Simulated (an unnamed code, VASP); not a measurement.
One calculation of Mg3Sb2, two programs

Contents of INCAR:

```
SYSTEM = Mg3Sb2
PREC = Accurate ; ENCUT = 600
EDIFF = 1E-6 ; ISMEAR = -1
SIGMA = 0.05 ; LREAL = .False.
LASPH = .True. ; NELM = 120
ALGO = Normal ; ISIF = 2
LWAVE = .False. ; LCHARG = .False.
GGA = PS ; NBANDS = 16
GGA_COMPAT = .False.
```

KPOINTS

```
regular mesh
0
Gamma
  7 7 4
  0 0 0
```

File POSCAR:

```
Mg3Sb2
1.0
    4.6422963883      0.0000000000      0.0000000000
   -2.3211481942      4.0203466041      0.0000000000
    0.0000000000      0.0000000000      7.3393267213
Sb Mg
2 3
Direct
    0.6666666667      0.3333333333      0.7650000000
    0.3333333333      0.6666666667      0.2350000000
    0.0000000000      0.0000000000      0.0000000000
    0.6666666667      0.3333333333      0.3700000000
    0.3333333333      0.6666666667      0.6300000000
```

The input input.yaml:

```yaml
crystal:
  lattice:
    - [4.6422963883, 0.0, 0.0]
    - [-2.3211481942, 4.0203466041, 0.0]
    - [0.0, 0.0, 7.3393267213]
  atoms:
    - { symbol: Sb, position: [0.6666666667, 0.3333333333, 0.765] }
    - { symbol: Sb, position: [0.3333333333, 0.6666666667, 0.235] }
    - { symbol: Mg, position: [0.0, 0.0, 0.0] }
    - { symbol: Mg, position: [0.6666666667, 0.3333333333, 0.37] }
    - { symbol: Mg, position: [0.3333333333, 0.6666666667, 0.63] }
kpoints:
  mp_grid: { grid: [7, 7, 4] }
scf:
  occupations: { method: fermi_dirac, width: 0.05 }
hamiltonian:
  xc: pbesol
  pseudopotentials: { kind: all_electron, lapw: { basis_error: 0.001 } }
output:
  forces: true
  stress: true
  eigenvalues: true
```

Change from the starting cell: volume scaled by 1.04.

Alike in both runs: task single point; functional PBEsol; k mesh 7 × 7 × 4; occupations fermi-dirac, width 0.05 eV; no spin polarisation.

```csv
,VASP,unnamed code
version,VASP 6.6.1,unnamed code
potentials or method,"VASP PAW PBE potentials, release 64 (Sb, Mg), cutoff 600 eV","all-electron LAPW, scalar-relativistic"
```

```tsv
	VASP	unnamed code	unnamed code less VASP
gap on the k mesh at the Fermi level (eV)	0.29	0.31	+0.013
least direct gap on the mesh (eV)	0.91	0.91	-0.006
pressure (GPa)	-2.0	-2.1	-0.10
traceless stress, the component that is largest in VASP (GPa)	0.44	0.43	-0.006
rms of the force components (eV/Å)	0.136	0.129	-0.0067
```

VASP's potentials were made for PBE, not for PBEsol. Atom by atom the forces differ by 0.007 eV/Å (rms over components). The unnamed code ran all-electron here, and VASP with PAW potentials.

Spin-orbit coupling is off throughout.

Run times:

- unnamed code: 7.4 s of wall time on 4 threads of an Arm Neoverse V1, started by `dft run input.yaml --threads 4 --pin off --max-ram 12288MiB --backend cpu --events-out ev --progress --plain --runs-dir out`.

Each run was timed once on a host shared with other jobs, which can slow it. A time includes anything else that the run computed. The unnamed code was a development build. These times show the scale of the cost.
